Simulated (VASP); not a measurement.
Here is a VASP 6.6.1 calculation.

INCAR

```
PREC = Accurate
ENCUT = 520
EDIFF = 1E-6
ISMEAR = 0
SIGMA = 0.005
LREAL = False
LASPH = True
NELM = 120
ALGO = Normal
ISIF = 2
LWAVE = False
LCHARG = False
GGA = PE
NBANDS = 12
GGA_COMPAT = False
NELMDL = -8
```

File KPOINTS:

```
Automatic mesh
0
Gamma
  1 1 1
```

File POSCAR:

```
CO
1.0
   11.4664208122      0.0000000000      0.0000000000
    0.0000000000     11.9664208122      0.0000000000
    0.0000000000      0.0000000000     12.4664208122
C O
1 1
Direct
    0.5281172400      0.5179274500      0.4610066600
    0.4823610400      0.4961144700      0.5389968500
```

Potentials or basis: VASP PAW PBE potentials, release 64 (C, O).

Command:

```console
$ cat potpaw_PBE.64/C/POTCAR potpaw_PBE.64/O/POTCAR > POTCAR
$ mpirun -np 1 vasp_gam > vasp.out
```

Question: Predict the gap between the frontier levels.

Answer: 6.97 eV.

Question: Estimate the largest force.

Answer: 0.941 eV/Å.

Forces on the atoms (eV/Å):
```
C    0.435  0.216 -0.806
O   -0.435 -0.216  0.806
```

Time and hardware: the PBE single point behind this (2 atoms in its input) took 1.9 min of wall time on one MPI rank of Intel Xeon (Emerald Rapids). The host was shared, so the time is rough.
